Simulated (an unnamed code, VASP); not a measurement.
**SnO2: VASP beside the unnamed code**

```
Sn O
1.0
     2.89089    1.66905    4.42151
    -2.89089    1.66905    4.42151
     0.00000   -3.33811    4.42151
Sn O
4 8
Direct
  0.86454 0.86454 0.86454
  0.36487 0.36487 0.86488
  0.36487 0.86488 0.36487
  0.86488 0.36487 0.36487
  0.11991 0.61961 0.61961
  0.61961 0.11991 0.61961
  0.61961 0.61961 0.11991
  0.60994 0.60994 0.60994
  0.11985 0.11985 0.11985
  0.10969 0.10969 0.61000
  0.10969 0.61000 0.10969
  0.61000 0.10969 0.10969
```

Alike in both runs: task single point; functional LDA; k mesh 6 × 6 × 6; occupations gaussian, width 0.05 eV; no spin polarisation.

```csv
,VASP,unnamed code
version,VASP 6.6.1,unnamed code
potentials or method,"VASP PAW LDA potentials, release 64 (Sn_d, O)","scalar-relativistic, plane waves, PAW"
plane-wave cutoff (eV),520,520
valence electrons in the cell,104,104
```

The unnamed code gave:

```
gap on the k mesh at the Fermi level (eV) : 3.75
least direct gap on the mesh (eV)         : 3.75
rms of the force components (eV/Å)        : 0.840
```

Task: Estimate VASP's values.

Result: gap on the k mesh at the Fermi level (eV): 3.74; least direct gap on the mesh (eV): 3.74; rms of the force components (eV/Å): 0.930.

The unnamed code warns that its potentials were made for another functional, while VASP's fit it. LDA's correlation is that of Perdew and Zunger in VASP and of Perdew and Wang (1992) in the unnamed code. Atom by atom the forces differ by 0.089 eV/Å (rms over components).

How long it took:

- unnamed code: 32 s of wall time on 2 threads of an Arm Neoverse N1, started by `dft run input.yaml --threads 2 --pin off --max-ram 4096MiB --backend cpu --events-out ev --progress --plain --runs-dir out`.

Each run was timed once on a shared host, so it is rough. A time includes anything else that the run computed. The unnamed code was a development build.
